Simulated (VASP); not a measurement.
# NbC (Fm-3m) in VASP: settings compared, part 2 of 2

VASP 6.6.1. Earlier steps stand in the parts before.

## (4) Single point, PBE

This run uses another cell than the first one, of 11.16 Å³/atom.

INCAR

```
SYSTEM = NbC
PREC     = Accurate       ! precision mode
ENCUT    = 600            ! plane-wave cutoff, eV
EDIFF    = 1E-6           ! SCF threshold, eV
ISMEAR   = 0              ! smearing method
SIGMA    = 0.012          ! smearing width, eV
LREAL    = .FALSE.        ! projectors in reciprocal space
LASPH    = .TRUE.         ! aspherical terms in the spheres
NELM     = 120            ! most SCF steps
ALGO     = Normal         ! electronic algorithm
ISIF     = 2              ! what is computed and relaxed
LWAVE    = .FALSE.        ! write WAVECAR
LCHARG   = .FALSE.        ! write CHGCAR
GGA      = PE             ! functional
NBANDS   = 16             ! bands
GGA_COMPAT= .FALSE.
```

KPOINTS

```
regular mesh
0
G
  10 10 10
  0 0 0
```

POSCAR

```
NbC
1.0
    0.0000000000      2.2345500000      2.2345500000
    2.2345500000      0.0000000000      2.2345500000
    2.2345500000      2.2345500000      0.0000000000
Nb C
1 1
Direct
    0.0000000000      0.0000000000      0.0000000000
    0.5000000000      0.5000000000      0.5000000000
```

Potentials or basis: VASP PAW PBE potentials, release 64 (Nb_sv, C).

Run with:

```console
$ cat potpaw_PBE.64/Nb_sv/POTCAR potpaw_PBE.64/C/POTCAR > POTCAR
$ mpirun -np 1 vasp_std > vasp.out
```

OUTCAR:

```text
SYSTEM = NbC
   PREC = Accurate
   ENCUT = 600
   EDIFF = 1E-6
   ISMEAR = 0
   LREAL = .FALSE.
   LASPH = .TRUE.
   NELM = 120
   ISIF = 2
   GGA = PE

 ion  position               nearest neighbor table
   1  0.000  0.000  0.000-   2 2.23   2 2.23   2 2.23   2 2.23   2 2.23   2 2.23
   2  0.500  0.500  0.500-   1 2.23   1 2.23   1 2.23   1 2.23   1 2.23   1 2.23

  LATTYP: Found a face centered cubic cell.
 ALAT       =     4.4691000000

  Lattice vectors:

 A1 = (   0.0000000000,   2.2345500000,   2.2345500000)
 A2 = (   2.2345500000,   0.0000000000,   2.2345500000)
 A3 = (   2.2345500000,   2.2345500000,   0.0000000000)

Analysis of symmetry for initial positions (statically):
=====================================================================
 Subroutine PRICEL returns:
 Original cell was already a primitive cell.

 Routine SETGRP: Setting up the symmetry group for a
 face centered cubic supercell.

 Subroutine GETGRP returns: Found 48 space group operations
 (whereof 48 operations were pure point group operations)
 out of a pool of 48 trial point group operations.

The static configuration has the point symmetry O_h .

Analysis of symmetry for dynamics (positions and initial velocities):
=====================================================================
[... 164 lines left out ...]
 Fermi energy:        12.4173500987

 k-point     1 :       0.0000    0.0000    0.0000
  band No.  band energies     occupation
      1     -43.1834      2.00000
      2     -18.8889      2.00000
      3     -18.8889      2.00000
      4     -18.8889      2.00000
      5      -0.8689      2.00000
      6      11.2725      2.00000
[... 433 lines left out ...]
      3     -19.1332      2.00000
      4     -19.1073      2.00000
      5       0.8615      2.00000
      6       7.3785      2.00000
[... 8 lines left out ...]
     15      25.2620      0.00000
     16      27.9813      0.00000

 [... further k-points ...]

------------------------ aborting loop because EDIFF is reached ----------------------------------------

  FORCE on cell =-STRESS in cart. coord.  units (eV):
  Direction    XX          YY          ZZ          XY          YZ          ZX
  --------------------------------------------------------------------------------------
  -------------------------------------------------------------------------------------
  Total        0.3502213      0.3502213      0.3502213      0.0000000      0.0000000     -0.0000000
  in kB       25.1450754     25.1450754     25.1450754      0.0000000      0.0000000     -0.0000000
  external PRESSURE =      25.1450754 kB  Pullay stress =       0.0000000 kB

 VOLUME and BASIS-vectors are now :
 -----------------------------------------------------------------------------
  energy-cutoff  :      600.00
  volume of cell :       22.32
      direct lattice vectors                 reciprocal lattice vectors
     0.000000000  2.234550000  2.234550000    -0.223758699  0.223758699  0.223758699
     2.234550000  0.000000000  2.234550000     0.223758699 -0.223758699  0.223758699
     2.234550000  2.234550000  0.000000000     0.223758699  0.223758699 -0.223758699

 POSITION                                       TOTAL-FORCE (eV/Angst)
 -----------------------------------------------------------------------------------
      0.00000      0.00000      0.00000         0.000000      0.000000      0.000000
      2.23455      2.23455      2.23455        -0.000000     -0.000000     -0.000000
 -----------------------------------------------------------------------------------
    total drift:                               -0.000000      0.000000      0.000000

  FREE ENERGIE OF THE ION-ELECTRON SYSTEM (eV)
  ---------------------------------------------------
  free  energy   TOTEN  =       -20.5547742268 eV

  energy  without entropy=      -20.5546065412  energy(sigma->0) =      -20.55469038
```

OSZICAR:

```text
N       E                     dE             d eps       ncg     rms          rms(c)
DAV:   1     0.151179269192E+03    0.15118E+03   -0.94688E+03  1504   0.118E+03
DAV:   2    -0.172302116920E+02   -0.16841E+03   -0.15959E+03  1760   0.395E+02
DAV:   3    -0.239361816560E+02   -0.67060E+01   -0.65291E+01  2168   0.707E+01
DAV:   4    -0.243077792244E+02   -0.37160E+00   -0.37114E+00  2072   0.151E+01
DAV:   5    -0.243153897197E+02   -0.76105E-02   -0.76090E-02  2104   0.202E+00    0.130E+01
DAV:   6    -0.206642529361E+02    0.36511E+01   -0.77841E+00  2368   0.290E+01    0.361E+00
DAV:   7    -0.205624110551E+02    0.10184E+00   -0.54219E-01  1912   0.724E+00    0.241E+00
DAV:   8    -0.205655452959E+02   -0.31342E-02   -0.14917E-01  2488   0.391E+00    0.158E+00
DAV:   9    -0.205544236188E+02    0.11122E-01   -0.24512E-02  2104   0.160E+00    0.198E-01
DAV:  10    -0.205548042286E+02   -0.38061E-03   -0.98337E-04  1816   0.332E-01    0.862E-02
DAV:  11    -0.205547748239E+02    0.29405E-04   -0.54494E-05  2104   0.793E-02    0.230E-02
DAV:  12    -0.205547742268E+02    0.59701E-06   -0.55047E-06  1888   0.209E-02
   1 F= -.20554774E+02 E0= -.20554690E+02  d E =-.167686E-03
```

Wall time 23 s (1 thread of Intel Xeon Platinum 8259CL at 2.50GHz (Skylake/Cascade Lake), shared host); peak memory 0.16 GiB.

Results:

```yaml
Free_energy: -20.5548 eV
Pressure: 2.5 GPa
Band_gap_on_the_k_mesh: zero (an odd number of electrons rules out a gap without spin polarisation)
```

Caveat: an odd number of electrons without spin polarisation forces a metal; a magnetic or distorted state may lie lower.

## (5) Single point, PBE

This run uses another cell than the first one, of 11.16 Å³/atom.

INCAR

```
ALGO = Normal
EDIFF = 1E-6
ENCUT = 600
GGA = PE
GGA_COMPAT = F
ISIF = 2
ISMEAR = 0
LASPH = T
LCHARG = T
LELF = T
LREAL = F
LVHAR = T
LWAVE = F
NBANDS = 16
NELM = 120
PREC = Accurate
SIGMA = 0.014
```

KPOINTS

```
k-points
0
Gamma
  10 10 10
```

POSCAR is that of step 4.

Run with:

```console
$ cat potpaw_PBE.64/Nb_sv/POTCAR potpaw_PBE.64/C/POTCAR > POTCAR
$ mpirun -np 1 vasp_std > vasp.out
```

It took 21 s on 1 thread of Intel Xeon Platinum 8259CL at 2.50GHz (Skylake/Cascade Lake), shared host; peak memory 0.16 GiB.

The run converged. Its results:

* Free energy: -20.5548 eV
* Pressure: 2.5 GPa
* Band gap on the k mesh: zero (an odd number of electrons rules out a gap without spin polarisation)

Levels at points of the mesh, in eV from the Fermi level:
```csv
k point,band 7,band 8,band 9,band 10,band 11,band 12
"(0.00, 0.00, 0.00)",-1.15,-1.15,-0.06,-0.06,-0.06,0.52
"(0.50, 0.00, 0.00)",-4.96,-4.96,2.30,2.30,3.73,5.95
"(0.50, 0.50, 0.00)",-3.69,-1.15,-1.15,2.15,3.40,3.40
```

Caveat: an odd number of electrons without spin polarisation forces a metal; a magnetic or distorted state may lie lower.

## (6) Overview

| level | cell | smearing | gap on the mesh (eV) | pressure (GPa) |
| --- | --- | --- | --- | --- |
| PBE+D3(BJ) | a = 3.146 Å, angles 60.0°, 2 atoms | fermi-dirac 0.05 eV | none | -0.7 |
| revPBE | a = 3.181 Å, angles 60.0°, 2 atoms | fermi-dirac 0.05 eV | none | -0.7 |
| PBE | a = 3.160 Å, angles 60.0°, 2 atoms | gaussian 0.012 eV | none | 2.5 |
| PBE | a = 3.160 Å, angles 60.0°, 2 atoms | gaussian 0.014 eV | none | 2.5 |

Alike in all rows: task single point; potentials or basis VASP PAW PBE potentials, release 64 (Nb_sv, C); no spin polarisation; k mesh 10 × 10 × 10; cutoff (eV) 600.

Caveats: an odd number of electrons without spin polarisation forces a metal; a magnetic or distorted state may lie lower; the PAW data sets were made with another functional, which shifts forces and pressure a little (at least some runs).

Absolute energies hang on the potentials; compare differences alone.
